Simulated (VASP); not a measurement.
A run of VASP 6.6.1 is set up as follows.

Contents of INCAR:

```
ALGO = Normal
EDIFF = 1E-7
EDIFFG = -0.001
ENCUT = 600
GGA = PE
GGA_COMPAT = False
IBRION = 2
ISIF = 3
ISMEAR = 0
LASPH = True
LCHARG = False
LMAXMIX = 6
LREAL = False
LWAVE = False
NELM = 200
NELMIN = 4
NSW = 80
PREC = Accurate
SIGMA = 0.01
```

Contents of KPOINTS:

```
k-points
0
Gamma
  6 6 2
```

Contents of POSCAR:

```
LaY3O6
1.0
    3.7435004791      0.0000000000      0.0000000000
   -1.8717502395      3.2419665140      0.0000000000
    0.0000000000      0.0000000000     11.9389337611
La Y O
1 3 6
Direct
    0.3333333333      0.6666666667      0.1196600073
    0.6666666667      0.3333333333      0.3798197559
    0.6666666667      0.3333333333      0.8635165497
    0.3333333333      0.6666666667      0.6219171353
    0.6666666667      0.3333333333      0.1871241325
    0.6666666667      0.3333333333      0.6744009774
    0.3333333333      0.6666666667      0.3358680269
    0.3333333333      0.6666666667      0.8188950931
    0.0000000000      0.0000000000      0.9921595543
    0.0000000000      0.0000000000      0.5066387679
```

Potentials or basis: VASP PAW PBE potentials, release 64 (La, Y_sv, O).

Command:

```sh
$ cat potpaw_PBE.64/La/POTCAR potpaw_PBE.64/Y_sv/POTCAR potpaw_PBE.64/O/POTCAR > POTCAR
$ mpirun -np 1 vasp_std > vasp.out
```

(1) Estimate the band gap on the k mesh.

(2) Predict the relaxed cell.

Answers

(1) 4.02 eV (least direct gap 4.31 eV).

(2) a = 3.741 Å, b = 3.741 Å, c = 11.924 Å, α = 90.00°, β = 90.00°, γ = 120.00°.

Caveat: spin-orbit coupling is left out, which moves the levels of the heavy elements.

The PBE cell relaxation behind this (10 atoms in its input) needed 27 min of wall time on one MPI rank of virtual AMD Turin. The host was shared, so the time is rough.
